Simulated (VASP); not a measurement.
# Be (P6_3/mmc) in VASP: notebook

The runs below take Be through single point, relaxation of shape and atoms at fixed volume, with PBE.

Program: VASP 6.6.1. These are calculated values, not measurements. Logs are shortened: lines on timing, memory, paths and dates and some standing lists are left out, and cuts for length are marked.

## (1) The cell of the first run

The structure is hexagonal, space group P6_3/mmc (No. 194). The conventional cell has a = 2.311 Å, b = 2.311 Å, c = 3.632 Å, α = 90.00°, β = 90.00°, γ = 120.00°. Be (site symmetry -6m2) has 12 Be at 2.25 to 2.31 Å within 3.0 Å.

## (2) Single point, PBE (8.40 Å³/atom)

Contents of INCAR:

```
SYSTEM = Be
PREC = Accurate
ENCUT = 600
EDIFF = 1E-6
ISMEAR = 0
SIGMA = 0.1
LREAL = .False.
LASPH = .True.
NELM = 120
ALGO = Normal
ISIF = 2
LWAVE = .False.
LCHARG = .False.
GGA = PE
NBANDS = 9
GGA_COMPAT = .False.
```

Contents of KPOINTS:

```
Automatic mesh
0
Gamma
  21 21 12
  0 0 0
```

Contents of POSCAR:

```
Be
1.0
    2.3107765855      0.0000000000      0.0000000000
   -1.1553882927      2.0011912255      0.0000000000
    0.0000000000      0.0000000000      3.6320937835
Be
2
Direct
    0.3333333333      0.6666666667      0.2500000000
    0.6666666667      0.3333333333      0.7500000000
```

Potentials or basis: VASP PAW PBE potentials, release 64 (Be).

The run is started by

```sh
> cat potpaw_PBE.64/Be/POTCAR > POTCAR
> mpirun -np 1 vasp_std > vasp.out
```

OUTCAR:

```text
SYSTEM = Be
   PREC = Accurate
   ENCUT = 600
   EDIFF = 1E-6
   ISMEAR = 0
   LREAL = .False.
   LASPH = .True.
   NELM = 120
   ISIF = 2
   GGA = PE

 ion  position               nearest neighbor table
   1  0.333  0.667  0.250-   2 2.25   2 2.25   2 2.25   2 2.25   2 2.25   2 2.25
   2  0.667  0.333  0.750-   1 2.25   1 2.25   1 2.25   1 2.25   1 2.25   1 2.25

  LATTYP: Found a hexagonal cell.
 ALAT       =     2.3107765855
 C/A-ratio  =     1.5718065547

  Lattice vectors:

 A1 = (   2.3107765855,   0.0000000000,   0.0000000000)
 A2 = (  -1.1553882927,   2.0011912255,   0.0000000000)
 A3 = (   0.0000000000,   0.0000000000,   3.6320937835)

Analysis of symmetry for initial positions (statically):
=====================================================================
 Subroutine PRICEL returns:
 Original cell was already a primitive cell.

 Routine SETGRP: Setting up the symmetry group for a
 hexagonal supercell.

 Subroutine GETGRP returns: Found 24 space group operations
 (whereof 12 operations were pure point group operations)
 out of a pool of 24 trial point group operations.

The static configuration has the point symmetry D_3d.
 The point group associated with its full space group is D_6h.

Analysis of symmetry for dynamics (positions and initial velocities):
=====================================================================
 Subroutine PRICEL returns:
 Original cell was already a primitive cell.

 Routine SETGRP: Setting up the symmetry group for a
 hexagonal supercell.

 Subroutine GETGRP returns: Found 24 space group operations
 (whereof 12 operations were pure point group operations)
 out of a pool of 24 trial point group operations.

The dynamic configuration has the point symmetry D_3d.
 The point group associated with its full space group is D_6h.

 Subroutine INISYM returns: Found 24 space group operations
 (whereof 12 operations are pure point group operations),
 and found     1 'primitive' translations

----------------------------------------------------------------------------------------

                                     Primitive cell

  volume of cell :      16.7959

  direct lattice vectors                    reciprocal lattice vectors
     2.310776586  0.000000000  0.000000000     0.432754948  0.249851185  0.000000000
    -1.155388293  2.001191225  0.000000000     0.000000000  0.499702371  0.000000000
     0.000000000  0.000000000  3.632093783     0.000000000  0.000000000  0.275323287

  length of vectors
[... 87 lines left out ...]
   NFREE  =      0    steps in history (QN), initial steepest desc. (CG)
   ISIF   =      2    stress and relaxation
   ISYM   =      2    0-nonsym 1-usesym 2-fastsym
   POTIM  = 0.5000    time-step for ionic-motion
   TEBEG  =    0.0;   TEEND  =   0.0 temperature during run
   PSTRESS=    0.0 pullay stress
   NELECT =       4.0000    total number of electrons
   NUPDOWN=      -1.0000    fix difference up-down
   EMIN   =  10.00;   EMAX   =-10.00  energy-range for DOS
   EFERMI =   0.00;   METHOD = LEGACY
   ISMEAR =     0;   SIGMA  =   0.10  broadening in eV -4-tet -1-fermi 0-gaus
   EFERMI_NEDOS =   21; number of points for ismear=-14 and -15
   IALGO  =     38    algorithm
   IMIX   =      4    mixing-type and parameters
     AMIX     =   0.40;   BMIX     =  1.00
     AMIX_MAG =   1.60;   BMIX_MAG =  1.00
  volume/ion in A,a.u.               =       8.40        56.67
  Fermi-wavevector in a.u.,A,eV,Ry     =   1.014753  1.917605 14.010238  1.029723
  Thomas-Fermi vector in A             =   2.147999
   LORBIT       =      0    0 simple, 1 ext, 2 COOP (PROOUT), +10 PAW based schemes
   GGA     = PE    functional components
   LHFCALC =     F    Hartree Fock is set to
   AEXX    =    0.0000 exact exchange contribution
   IVDW    =     0    specifies the selected vdW correction
   LEPSILON=     F    determine dielectric tensor
   LRPA    =     F    only Hartree local field effects (RPA)
 non-spin polarized calculation
 Gauss-broadening in eV      SIGMA  =   0.10
  energy-cutoff  :      600.00
  volume of cell :       16.80
 maximum number of plane-waves:       574
   NGX =  9   NGY =  9   NGZ = 15

 number of electron       4.0000000 magnetization

 Free energy of the ion-electron system (eV)
  ---------------------------------------------------
  ext. energy  EPLUGINS =         0.00000000
  ---------------------------------------------------
  free energy    TOTEN  =        -7.50998916 eV

  energy without entropy =       -7.50833650  energy(sigma->0) =       -7.50916283

 E-fermi :   6.5783     XC(G=0): -10.4089

 val. band max:        6.5702474372   @ k =   0.3333   0.2857   0.0833
 cond. band min:       6.5891333219   @ k =   0.3333   0.2857   0.0000
 fundamental gap:      0.0188858847
 Fermi energy:         6.5783125698

 k-point     1 :       0.0000    0.0000    0.0000
  band No.  band energies     occupation
      1      -4.4800      2.00000
      2       2.3272      2.00000
      3       7.4854      0.00000
      4      21.7581      0.00000
      5      21.7581      0.00000
      6      24.4951      0.00000
      7      24.4951      0.00000
      8      26.4976      0.00000
      9      32.6453      0.00000
[... 265 lines left out ...]
 k-point    24 :       0.1905    0.0952    0.0000
  band No.  band energies     occupation
      1      -2.6939      2.00000
      2       4.6053      2.00000
      3       7.8765      0.00000
      4      14.3331      0.00000
      5      16.4783      0.00000
      6      22.1103      0.00000
      7      22.7104      0.00000
      8      23.6744      0.00000
      9      27.4128      0.00000

 [... further k-points ...]

------------------------ aborting loop because EDIFF is reached ----------------------------------------

  FORCE on cell =-STRESS in cart. coord.  units (eV):
  Direction    XX          YY          ZZ          XY          YZ          ZX
  --------------------------------------------------------------------------------------
  -------------------------------------------------------------------------------------
  Total       -0.6863735     -0.6863735     -0.6903567     -0.0000000      0.0000000      0.0000000
  in kB      -65.4737939    -65.4737939    -65.8537523     -0.0000000      0.0000000      0.0000000
  external PRESSURE =     -65.6004467 kB  Pullay stress =       0.0000000 kB

 VOLUME and BASIS-vectors are now :
 -----------------------------------------------------------------------------
  energy-cutoff  :      600.00
  volume of cell :       16.80
      direct lattice vectors                 reciprocal lattice vectors
     2.310776586  0.000000000  0.000000000     0.432754948  0.249851185  0.000000000
    -1.155388293  2.001191225  0.000000000     0.000000000  0.499702371  0.000000000
     0.000000000  0.000000000  3.632093783     0.000000000  0.000000000  0.275323287

 POSITION                                       TOTAL-FORCE (eV/Angst)
 -----------------------------------------------------------------------------------
     -0.00000      1.33413      0.90802        -0.000000      0.000000      0.000000
      1.15539      0.66706      2.72407         0.000000     -0.000000      0.000000
 -----------------------------------------------------------------------------------
    total drift:                                0.000000     -0.000000      0.000000

  FREE ENERGIE OF THE ION-ELECTRON SYSTEM (eV)
  ---------------------------------------------------
  free  energy   TOTEN  =        -7.5099891612 eV

  energy  without entropy=       -7.5083365039  energy(sigma->0) =       -7.50916283
```

OSZICAR:

```text
N       E                     dE             d eps       ncg     rms          rms(c)
DAV:   1    -0.234599986747E+01   -0.23460E+01   -0.18974E+03  6096   0.405E+02
DAV:   2    -0.749755067420E+01   -0.51516E+01   -0.49659E+01  8948   0.579E+01
DAV:   3    -0.756443390306E+01   -0.66883E-01   -0.66447E-01  6968   0.434E+00
DAV:   4    -0.756454417652E+01   -0.11027E-03   -0.11026E-03  7601   0.187E-01
DAV:   5    -0.756454425365E+01   -0.77127E-07   -0.77743E-07  6740   0.482E-03    0.115E+00
DAV:   6    -0.752613221541E+01    0.38412E-01   -0.44837E-03  6742   0.660E-01    0.703E-01
DAV:   7    -0.751000990944E+01    0.16122E-01   -0.51358E-03  6869   0.695E-01    0.239E-02
DAV:   8    -0.750998969689E+01    0.20213E-04   -0.13743E-05  6631   0.319E-02    0.828E-03
DAV:   9    -0.750998916122E+01    0.53567E-06   -0.23530E-06  7063   0.135E-02
   1 F= -.75099892E+01 E0= -.75091628E+01  d E =-.165266E-02
```

stdout:

```text
POSCAR found type information on POSCAR Be
 POSCAR found :  1 types and       2 ions
 scaLAPACK will be used
 LDA part: xc-table for (Slater+PW92), standard interpolation
 POSCAR, INCAR and KPOINTS ok, starting setup
 FFT: planning ... GRIDC
 FFT: planning ... GRID_SOFT
 FFT: planning ... GRID
 WAVECAR not read
 entering main loop
```

Wall time 28 s (1 thread of Intel Xeon 8481C, shared host); peak memory 0.17 GiB.

What came out:

| Item | Value |
| --- | --- |
| Free energy | -7.5100 eV |
| Pressure | -6.6 GPa |
| Band gap on the k mesh | zero (bands 2 and 3 overlap by 2.03 eV) |

Levels at points of the mesh, in eV from the Fermi level:
```
           k point  band 1  band 2  band 3  band 4  band 5  band 6
(0.00, 0.00, 0.00)  -11.06   -4.25    0.91   15.18   15.18   17.92
(0.00, 0.00, 0.50)   -8.94   -8.94   10.23   10.23   16.75   16.75
```

Caveat: the cell stands under tension.

## (3) Relaxation of shape and atoms at fixed volume, PBE (7.21 Å³/atom)

This run uses another cell than the first one, of 7.21 Å³/atom.

Contents of INCAR:

```
ALGO     = Normal         # electronic algorithm
EDIFF    = 1E-7           # SCF threshold, eV
EDIFFG   = -0.01          # ionic threshold
ENCUT    = 600            # plane-wave cutoff, eV
GGA      = PE             # functional
GGA_COMPAT= F            
IBRION   = 2              # ionic algorithm
ISIF     = 4              # what is computed and relaxed
ISMEAR   = 0              # smearing method
LASPH    = T              # aspherical terms in the spheres
LCHARG   = F              # write CHGCAR
LREAL    = F              # projectors in reciprocal space
LWAVE    = F              # write WAVECAR
NELM     = 120            # most SCF steps
NELMIN   = 4            
NSW      = 50             # ionic steps
PREC     = Accurate       # precision mode
SIGMA    = 0.1            # smearing width, eV
```

Contents of KPOINTS:

```
k-points
0
Gamma
  21 21 12
```

Contents of POSCAR:

```
Be
1.0
    2.1921962368      0.0000000000      0.0000000000
   -1.0960981184      1.8984976312      0.0000000000
    0.0000000000      0.0000000000      3.4645724027
Be
2
Direct
    0.3333333333      0.6666666667      0.2500000000
    0.6666666667      0.3333333333      0.7500000000
```

Potentials or basis: VASP PAW PBE potentials, release 64 (Be).

The run is started by

```sh
> cat potpaw_PBE.64/Be/POTCAR > POTCAR
> mpirun -np 1 vasp_std > vasp.out
```

It took 30 s on 1 thread of Intel Xeon (Emerald Rapids), shared host; peak memory 0.14 GiB.

The run converged. Its results:

| Quantity | Value |
| --- | --- |
| Free energy | -7.4753 eV |
| Energy gained by relaxing | 0.0 meV/atom |
| Ionic steps | 2 |
| Pressure after relaxing | 13.4 GPa |
| Band gap on the k mesh | zero (bands 2 and 3 overlap by 2.18 eV) |

Final structure:
```
Be
1.0
     2.19117    0.00000    0.00000
    -1.09558    1.89761    0.00000
     0.00000    0.00000    3.46782
Be
2
Cartesian
  0.0000 1.2651 0.8670
  1.0956 0.6325 2.6009
```

Levels at points of the mesh, in eV from the Fermi level:
```csv
k point,band 1,band 2,band 3,band 4,band 5,band 6
"(0.00, 0.00, 0.00)",-11.91,-4.88,1.30,17.26,17.26,20.26
"(0.00, 0.00, 0.50)",-9.69,-9.69,11.29,11.29,19.02,19.02
```

## (4) Single point, PBE

This run uses another cell than the first one, of 7.92 Å³/atom.

Contents of INCAR:

```
PREC     = Accurate       # precision mode
ENCUT    = 600            # plane-wave cutoff, eV
EDIFF    = 1E-6           # SCF threshold, eV
ISMEAR   = 0              # smearing method
SIGMA    = 0.1            # smearing width, eV
LREAL    = F              # projectors in reciprocal space
LASPH    = T              # aspherical terms in the spheres
NELM     = 120            # most SCF steps
ALGO     = Normal         # electronic algorithm
ISIF     = 2              # what is computed and relaxed
LWAVE    = F              # write WAVECAR
LCHARG   = F              # write CHGCAR
GGA      = PE             # functional
NBANDS   = 9              # bands
GGA_COMPAT= F
```

Contents of KPOINTS:

```
regular mesh
0
Gamma
  21 21 12
```

Contents of POSCAR:

```
Be
1.0
    2.2641323736      0.0000000000      0.0000000000
   -1.1320661868      1.9607961531      0.0000000000
    0.0000000000      0.0000000000      3.5691391172
Be
2
Direct
    0.3333333333      0.6666666667      0.2500000000
    0.6666666667      0.3333333333      0.7500000000
```

The run is started by

```sh
> cat potpaw_PBE.64/Be/POTCAR > POTCAR
> mpirun -np 1 vasp_std > vasp.out
```

It took 49 s on 1 thread of Intel Xeon 8481C, shared host; peak memory 0.16 GiB.

The run converged. Its results:

```yaml
Free_energy: -7.5306 eV
Pressure: -0.1 GPa
Band_gap_on_the_k_mesh: zero (bands 2 and 3 overlap by 2.08 eV)
```

Levels at points of the mesh, in eV from the Fermi level:
```
           k point  band 1  band 2  band 3  band 4  band 5  band 6  band 7
(0.00, 0.00, 0.00)  -11.38   -4.49    1.04   15.95   15.95   18.79   18.79
(0.00, 0.00, 0.50)   -9.22   -9.22   10.62   10.62   17.59   17.59   17.59
```

## (5) Overview

```tsv
task	cell	gap on the mesh (eV)	pressure (GPa)
single point	a = 2.311, b = 2.311, c = 3.632 Å, angles 90.0, 90.0, 120.0°, 2 atoms	none	-6.6
relaxation of shape and atoms at fixed volume	relaxed from a = 2.192, b = 2.192, c = 3.465 Å, angles 90.0, 90.0, 120.0°, 2 atoms	none	13.4
single point	a = 2.264, b = 2.264, c = 3.569 Å, angles 90.0, 90.0, 120.0°, 2 atoms	none	-0.1
```

Alike in all rows: level PBE; potentials or basis VASP PAW PBE potentials, release 64 (Be); no spin polarisation; k mesh 21 × 21 × 12; cutoff (eV) 600; smearing gaussian 0.1 eV.

Caveats: the cell stands under tension (at least some runs).

Total energies depend on the potentials used, so only differences within one code and one set of settings carry meaning.

The gap in the log of VASP goes by the Fermi energy; the results here count the filled bands.